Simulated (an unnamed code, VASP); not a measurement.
# NaH: VASP beside the unnamed code

Contents of INCAR:

```
SYSTEM = NaH
PREC = Accurate ; ENCUT = 600
EDIFF = 1E-6 ; ISMEAR = -1
SIGMA = 0.08 ; LREAL = .FALSE.
LASPH = .TRUE. ; NELM = 60
ALGO = Normal ; ISIF = 3
LWAVE = .FALSE. ; LCHARG = .FALSE.
GGA = PE ; IBRION = 2
NSW = 100 ; EDIFFG = -0.005
```

File KPOINTS:

```
regular mesh
0
G
  12 12 12
  0 0 0
```

POSCAR

```
NaH
1.0
    0.0000000000      2.2675933852      2.2675933852
    2.2675933852      0.0000000000      2.2675933852
    2.2675933852      2.2675933852      0.0000000000
Na H
1 1
Direct
    0.0000000000      0.0000000000      0.0000000000
    0.5000000000      0.5000000000      0.5000000000
```

Input for the unnamed code:

```yaml
crystal:
  lattice:
    - [0.0, 2.2675933852, 2.2675933852]
    - [2.2675933852, 0.0, 2.2675933852]
    - [2.2675933852, 2.2675933852, 0.0]
  atoms:
    - { symbol: Na, position: [0.0, 0.0, 0.0] }
    - { symbol: H, position: [0.5, 0.5, 0.5] }
kpoints:
  mp_grid: { grid: [12, 12, 12] }
scf:
  occupations: { method: fermi_dirac, width: 0.08 }
hamiltonian:
  xc: pbe
  pseudopotentials: { kind: paw }
output:
  forces: true
  stress: true
relax:
  f_tol: 0.005
  max_steps: 80
  cell: {}
```

Alike in both runs: task relaxation of cell and atoms; functional PBE; k mesh 12 × 12 × 12; occupations fermi-dirac, width 0.08 eV; no spin polarisation.

|  | VASP | unnamed code |
| --- | --- | --- |
| version | VASP 6.6.1 | unnamed code |
| potentials or method | VASP PAW PBE potentials, release 64 (Na_pv, H) | PAW with the unnamed code's default frozen-core files, scalar-relativistic |
| plane-wave cutoff (eV) | 600 | 420 |
| valence electrons in the cell | 8 | 10 |

The unnamed code gave:

* relaxed volume (Å³/atom): 14.09
* relaxed cell length with the largest relative difference (Å): 3.416

**Question.** What did VASP give for the same quantities?

**Answer.** Relaxed volume (Å³/atom): 14.11; relaxed cell length with the largest relative difference (Å): 3.418.

VASP's potentials hold 8 valence electrons a cell and the unnamed code's 10, so a difference there can come from the potentials and not from the codes.

Noted on VASP's run: the volume moved by over 15 %.
